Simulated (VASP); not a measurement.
A run of VASP 6.6.1:

The input INCAR:

```
SYSTEM = YbB2
  PREC = Accurate
  ENCUT = 520
  EDIFF = 1E-6
  ISMEAR = 0
  SIGMA = 0.1
  LREAL = .False.
  LASPH = .True.
  NELM = 80
  ALGO = Normal
  ISIF = 2
  LWAVE = .False.
  LCHARG = .False.
  GGA = PE
  NBANDS = 22
```

File KPOINTS:

```
regular mesh
0
Gamma
  15 15 12
  0 0 0
```

POSCAR

```
YbB2
1.0
    3.2291491082      0.0000000000      0.0000000000
   -1.6145745541      2.7965251603      0.0000000000
    0.0000000000      0.0000000000      3.8460702267
Yb B
1 2
Direct
    0.0000000000      0.0000000000      0.0000000000
    0.3333333333      0.6666666667      0.5000000000
    0.6666666667      0.3333333333      0.5000000000
```

Potentials or basis: VASP PAW PBE potentials, release 64 (Yb, B).

Run with:

```bash
$ cat potpaw_PBE.64/Yb/POTCAR potpaw_PBE.64/B/POTCAR > POTCAR
$ mpirun -np 1 vasp_std > vasp.out
```

Hardware: 1 thread of Intel(R) Xeon(R) 6975P-C (Granite Rapids), with other jobs on the host.

Question: Estimate the wall time of this run.

Answer: Run time: 6.2 min on 1 thread of Intel(R) Xeon(R) 6975P-C (Granite Rapids) (shared host), peak memory 0.29 GiB. Counts: scf iterations 41, k points 189.
